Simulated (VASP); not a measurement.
A run of VASP 6.6.1:

The input INCAR:

```
SYSTEM = Ge
ALGO = Normal
EDIFF = 1E-6
ENCUT = 500
GGA = CA
GGA_COMPAT = .False.
ISIF = 2
ISMEAR = -1
LASPH = .True.
LCHARG = .False.
LREAL = .False.
LWAVE = .False.
NBANDS = 13
NELM = 120
PREC = Accurate
SIGMA = 0.08
```

File KPOINTS:

```
k-points
0
Gamma
  19 19 19
  0 0 0
```

POSCAR

```
Ge
1.0
   -1.3888579661      1.3888579661      1.3888579661
    1.3888579661     -1.3888579661      1.3888579661
    1.3888579661      1.3888579661     -1.3888579661
Ge
1
Direct
    0.0000000000      0.0000000000      0.0000000000
```

Potentials or basis: VASP PAW LDA potentials, release 64 (Ge_d).

Run with:

```bash
$ cat potpaw_LDA.64/Ge_d/POTCAR > POTCAR
$ mpirun -np 1 vasp_std > vasp.out
```

Hardware: 1 thread of Intel(R) Xeon(R) Processor (Emerald Rapids), on a shared host.

Question: How long does it take, and how much memory?

Answer: It took 25 s on 1 thread of Intel(R) Xeon(R) Processor (Emerald Rapids), with other jobs on the host, peak memory 0.14 GiB. Counts: scf iterations 11, k points 220.
